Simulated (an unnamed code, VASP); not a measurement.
Ga2O3: VASP beside the unnamed code

```xyz
10
Lattice="5.9161 -1.4647 0.0115 5.9161 1.4647 0.0115 -1.3326 0.0000 5.7077" Properties=species:S:1:pos:R:3 pbc="T T T"
Ga    0.0048    0.0000    4.5381
Ga   10.4947    0.0000    1.1926
Ga    7.3728    0.0000    1.8085
Ga    3.1268    0.0000    3.9222
O     1.7889    0.0000    0.6271
O     8.7106    0.0000    5.1036
O     1.3032    0.0000    3.2252
O     9.1963    0.0000    2.5055
O     5.5269    0.0000    1.4765
O     4.9726    0.0000    4.2542
```

Change from the starting cell: strain -0.050 along x and y, +0.000 along z, atoms carried along.

Alike in both runs: task single point; functional PBE; k mesh 10 × 10 × 6; occupations gaussian, width 0.05 eV; no spin polarisation.

|  | VASP | unnamed code |
| --- | --- | --- |
| version | VASP 6.6.1 | unnamed code |
| potentials or method | VASP PAW PBE potentials, release 64 (Ga_d, O) | scalar-relativistic, plane waves, PAW |
| plane-wave cutoff (eV) | 600 | 420 |
| valence electrons in the cell | 88 | 88 |

|  | VASP | unnamed code | unnamed code less VASP |
| --- | --- | --- | --- |
| gap on the k mesh at the Fermi level (eV) | 2.86 | 2.87 | +0.013 |
| least direct gap on the mesh (eV) | 3.00 | 3.02 | +0.012 |
| pressure (GPa) | 24.2 | 23.9 | -0.23 |
| traceless stress, the component that is largest in VASP (GPa) | -13.10 | -13.16 | -0.064 |
| rms of the force components (eV/Å) | 0.516 | 0.520 | +0.0041 |

Atom by atom the forces differ by 0.015 eV/Å (rms over components). With one functional, cell and mesh, what is left measures potentials, basis and numerics.

Time and hardware:

|  | VASP | unnamed code |
| --- | --- | --- |
| wall time | not given | 15 s |
| run on | 4 cores (one MPI rank each) | 2 threads |
| processor | AMD EPYC 9R45 (Zen 5) | Intel Xeon Platinum 8488C (Sapphire Rapids) |
| launch command | `mpirun -np 4 vasp_std > vasp.out` | `dft run input.yaml --threads 2 --pin off --max-ram 5120MiB --backend cpu --events-out ev --progress --plain --runs-dir out` |

Each run was timed once on a host shared with other jobs, which can slow it. A time includes anything else that the run computed. The unnamed code was a development build. These times show the scale of the cost.
